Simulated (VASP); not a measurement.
## Al15GaO23 (a cell with a defect): single point with PBE

The system is Al15GaO23 (a cell with a defect).

```
Al Ga O
1.0
     2.40394    1.38792    4.37421
    -4.80788    2.77583    8.74841
     0.00000   -5.55167    8.74841
Al Ga O
15 1 23
Cartesian
  -0.0683 0.1398 8.3930
  -0.0314 -0.0050 1.9497
  0.0044 -0.0303 4.6243
  -0.0715 -2.8436 12.8502
  -0.0270 -2.7480 15.5269
  0.2863 -2.8093 6.4185
  -0.1109 -3.0125 8.8924
  -2.4391 1.4134 12.9061
  -2.3319 1.4353 15.5956
  -2.4222 1.4314 6.2980
  -2.4454 1.4137 9.0157
  -2.3673 -1.3985 17.2516
  -2.4267 -1.4233 19.9183
  -2.3969 -1.4052 10.6576
  -2.3975 -1.3829 13.3506
  -0.0375 0.1036 11.3821
  0.9499 -1.4411 5.4785
  1.6286 0.1116 7.6957
  -1.6498 -0.2452 5.4711
  0.7575 1.4403 5.4335
  -1.0048 1.4509 7.6086
  0.9226 -4.1922 9.8248
  1.5883 -2.6060 11.8717
  -1.6494 -2.9451 9.8121
  -0.6348 -1.5222 7.6968
  -0.8175 -4.2698 12.0179
  -0.9468 -1.4161 11.9845
  -1.4024 -0.0976 9.7624
  -0.8069 1.6451 12.0578
  -4.0750 1.2451 9.8778
  -1.6466 2.8425 9.8321
  -3.1169 -0.0478 12.0250
  -3.3905 2.8049 12.0355
  -1.4588 -2.8065 14.1822
  -0.7464 -1.2276 16.3824
  -4.0441 -1.5207 14.2283
  -1.6365 0.0583 14.2165
  -3.2026 -2.7944 16.4006
  -3.3136 0.0753 16.5398
```

```
Program             : VASP 6.6.1
Task                : single point
Functional          : PBE
Potentials or basis : VASP PAW PBE potentials, release 64 (Al, Ga_d, O)
Cutoff              : 520 eV
k mesh              : 1 × 1 × 1
Occupations         : fermi-dirac, width 0.01 eV
Spin                : no spin polarisation
```

- Largest force: 0.037 eV/Å

Forces on the atoms (eV/Å):
```
Al  -0.001  0.000 -0.007
Al   0.002 -0.003 -0.006
Al   0.003  0.000  0.006
Al   0.004  0.002 -0.013
Al  -0.003  0.000  0.014
Al  -0.012  0.000 -0.013
Al   0.005  0.006  0.012
Al   0.004  0.003 -0.015
Al  -0.001 -0.002  0.009
Al  -0.004 -0.001 -0.002
Al  -0.002  0.006  0.006
Al   0.003 -0.003 -0.005
Al   0.000 -0.004  0.003
Al  -0.001  0.002 -0.005
Al   0.001 -0.002  0.009
Ga   0.007 -0.013  0.004
O   -0.007  0.008 -0.007
O   -0.004 -0.008  0.004
O    0.017  0.018 -0.025
O    0.001  0.001 -0.003
O    0.003 -0.003 -0.002
O    0.001 -0.004  0.004
O   -0.009 -0.010 -0.004
O   -0.007  0.007  0.003
O    0.032 -0.001  0.015
O    0.001 -0.001 -0.002
O   -0.014 -0.031  0.013
O   -0.016 -0.007 -0.016
O   -0.014  0.027  0.021
O    0.002  0.004  0.001
O    0.001 -0.001 -0.003
O    0.003 -0.001  0.002
O    0.005  0.001  0.001
O   -0.002  0.005 -0.001
O    0.001 -0.003 -0.001
O   -0.002 -0.003 -0.002
O   -0.004 -0.001 -0.001
O   -0.002  0.007 -0.001
O    0.009  0.007  0.009
```

Levels at points of the mesh, in eV from the Fermi level:
```
           k point  band 93  band 94  band 95  band 96  band 97  band 98  band 99  band 100  band 101  band 102
(0.00, 0.00, 0.00)    -0.65    -0.55    -0.47    -0.32    -0.30     2.85     5.76      6.42      7.16      7.85
```

Run time: 3.3 min on 1 thread of Intel Xeon 8481C, on a shared host, peak memory 0.53 GiB.

Caveat: the k points lie up to 1.22 Å⁻¹ apart, too coarse for converged energies, forces and pressures; the cell carries a net charge on a neutralising background, which shifts energy and pressure; the cell is charged against a uniform background, so pressure and absolute levels hang on convention.
